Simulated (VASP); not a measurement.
# H17O8F: single point with r2SCAN+D3(BJ)

H17O8F:

```xyz
26
Lattice="6.4577 0.0000 0.0000 0.0000 6.4577 0.0000 0.0000 0.0000 6.4577" Properties=species:S:1:pos:R:3 pbc="T T T"
O     5.7360    0.8876    1.9910
O     1.3660    6.1552    0.8536
O     1.5691    1.0145    3.8419
O     4.8679    5.8320    5.6220
O     3.4477    1.4542    7.1863
O     4.5092    4.9843    3.1943
O     1.6542    3.6153    5.4273
O     2.3927    3.8783    2.1599
H     5.1477    1.2251    1.2808
H     5.1719    0.2430    2.5034
H     0.4387    6.4901    1.0986
H     1.3285    5.7574   -0.0117
H     0.9429    1.3425    3.1394
H     2.4085    1.0343    3.3189
H     4.0781    6.4107    5.8961
H     4.6793    5.6380    4.6392
H     3.5356    2.1192    6.4960
H     2.6757    0.9228    6.9232
H     3.6088    4.8215    2.7672
H     4.9623    4.1284    3.0805
H     1.4754    2.7935    5.0049
H     0.9036    3.7587    5.9874
H     1.8945    4.4924    1.5704
H     2.4382    3.0082    1.6975
H     5.3946    4.7751    0.1199
F     5.7415    3.9705    0.5994
```

- Program: VASP 6.6.1
- Task: single point
- Functional: r2SCAN
- Dispersion: D3(BJ)
- Potentials or basis: VASP PAW PBE potentials, release 64 (O_h, H_h, F_h)
- Cutoff: 1110 eV
- k mesh: 1 × 1 × 1
- Occupations: fermi-dirac, width 0.02 eV
- Spin: no spin polarisation
- Dipole correction: no
- Further INCAR settings: LREAL = Auto; ALGO = Normal; EDIFF = 1e-06; NBANDS = 55

The pressure is -1.9 GPa, the largest force is 2.347 eV/Å and the dispersion energy per atom is -0.016 eV.

Forces in eV/Å, atoms in the order of the input:
```
O   -0.511 -0.467  0.215
O   -0.461  0.385  0.371
O    0.451  0.771 -1.647
O   -1.819  1.470 -0.198
O   -0.054  0.250 -0.459
O   -0.484 -0.008 -0.463
O    0.981  0.985  0.389
O   -0.544 -0.404 -0.819
H    0.097 -0.232  0.706
H    0.799  0.425 -0.765
H    1.001 -0.276 -0.066
H   -0.315 -0.112 -0.673
H    0.316 -0.589  0.985
H   -0.831 -0.120  0.769
H    1.913 -1.274 -0.202
H    0.340 -0.519  0.991
H   -0.070  0.399 -0.085
H   -0.517 -0.229  0.463
H    0.798 -0.489  0.467
H   -0.139  0.667 -0.064
H   -0.160 -1.207 -0.917
H   -0.912 -0.051  0.627
H    0.210 -0.355  0.477
H    0.186  1.009  0.326
H   -0.154 -0.630 -0.041
F   -0.117  0.603 -0.387
```

Stress tensor (GPa, compression positive):
```
-2.04  1.23  0.16
 1.23 -2.30  1.07
 0.16  1.07 -1.37
```

Levels at points of the mesh, in eV from the Fermi level:
```csv
k point,band 34,band 35,band 36,band 37,band 38,band 39
"(0.00, 0.00, 0.00)",-1.01,-0.86,-0.56,4.61,7.88,8.22
```

Run time: 3.9 min on 1 thread of AMD EPYC 7R13 Processor (Zen 3) (shared host), peak memory 0.75 GiB.

Caveat: the k points lie up to 0.97 Å⁻¹ apart, too coarse for converged energies, forces and pressures; the atoms stand as in a frame of molecular dynamics; the PAW data sets were made with another functional, which shifts forces and pressure a little.
